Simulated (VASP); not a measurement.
Here is a VASP 6.6.1 calculation.

The input INCAR:

```
SYSTEM = CO2
PREC = Accurate
ENCUT = 1340
EDIFF = 1E-7
ISMEAR = 0
SIGMA = 0.02
LREAL = .False.
LASPH = .True.
NELM = 120
ALGO = Normal
ISIF = 3
LWAVE = .False.
LCHARG = .False.
GGA = PS
IBRION = 2
NSW = 100
EDIFFG = -0.005
GGA_COMPAT = .False.
NELMIN = 4
```

KPOINTS

```
regular mesh
0
Gamma
  6 6 6
  0 0 0
```

POSCAR

```
CO2
1.0
    4.5946341885      0.0000000000      0.0000000000
    0.0000000000      4.5946341885      0.0000000000
    0.0000000000      0.0000000000      4.7848069164
C O
2 4
Direct
    0.5000000000      0.5000000000      0.5000000000
    0.0000000000      0.0000000000      0.0000000000
    0.3203915717      0.6796084283      0.5000000000
    0.6796084283      0.3203915717      0.5000000000
    0.1796084283      0.1796084283      0.0000000000
    0.8203915717      0.8203915717      0.0000000000
```

Potentials or basis: VASP PAW PBE potentials, release 64 (C_h, O_h).

Run with:

```console
$ cat potpaw_PBE.64/C_h/POTCAR potpaw_PBE.64/O_h/POTCAR > POTCAR
$ mpirun -np 1 vasp_std > vasp.out
```

Q: What does it give for the space group after relaxing (to 0.1 Å)?

A: P4_2/mnm (No. 136).

Q: Predict the relaxed volume.

A: 15.77 Å³/atom.

Q: Estimate the relaxed cell.

A: a = 4.521 Å, b = 4.521 Å, c = 4.630 Å, α = 90.00°, β = 90.00°, γ = 90.00°.

Q: What does it give for the band gap on the k mesh?

A: 6.59 eV (least direct gap 6.82 eV).

Step by step:
```
step  energy change (eV)  largest force (eV/Å)  pressure (GPa)  volume (Å³)
   1              0.0000                0.0756           -0.05       101.01
   2              0.0021                0.3471           -1.08       100.93
   3             -0.0001                0.0097           -0.26       101.00
   4             -0.0007                0.0090           -0.24       100.63
   5             -0.0021                0.0045           -0.20        99.55
   6             -0.0044                0.0076           -0.10        97.41
   7             -0.0052                0.0437            0.18        93.21
   8             -0.0055                0.0332            0.08        94.65
   9              0.0079                0.8223           -2.14        93.84
  10             -0.0055                0.0002            0.00        94.62
```

Caveat: this functional lacks dispersion, which holds the molecules together, so the pressure and a relaxed volume are unreliable; the PAW data sets were made with another functional, which shifts forces and pressure a little. A k mesh can miss the band edges.

The PBEsol cell relaxation behind this (6 atoms in its input) took 26 min of wall time on one MPI rank of Intel Xeon Platinum 8375C (Ice Lake). The host was shared, so the time is rough.
